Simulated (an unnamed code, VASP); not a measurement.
## InPd: VASP and the unnamed code over several settings

```
In Pd
1.0
     0.00000    2.74607    2.74607
     2.74607    0.00000    2.74607
     2.74607    2.74607    0.00000
In Pd
1 1
Direct
  0.00000 0.00000 0.00000
  0.50000 0.50000 0.50000
```

Single points on this cell with VASP 6.6.1 and the unnamed code. Each row is one pair of runs. Alike in all rows: spin: off; k mesh: 4 × 4 × 4; smearing: fermi-dirac, width 0.05 eV; VASP's potentials, cutoff: VASP PAW PBE potentials, release 64 (In_d, Pd), 520 eV.

| level | unnamed code's potentials, cutoff | gap on the k mesh at the Fermi level (eV), VASP | gap on the k mesh at the Fermi level (eV), the unnamed code | pressure (GPa), VASP | pressure (GPa), the unnamed code |
| --- | --- | --- | --- | --- | --- |
| B3LYP | unnamed-code PAW, 420 eV | none | none | 1.2 | 0.9 |
| r2SCAN0 | unnamed-code PAW, 500 eV | none | none | -5.5 | -5.9 |
| r2SCANh | unnamed-code PAW, 500 eV | none | none | -4.5 | -4.9 |

Pressure (GPa): the two programs differ by at most 0.4.

VASP's potentials hold 23 valence electrons a cell and the unnamed code's 31, so a difference there can come from the potentials and not from the codes.

A gap of «none» marks a metal or a gap that the smearing closes.

The k mesh is coarse, so the values compare programs but aren't converged.

The unnamed code was a development build.
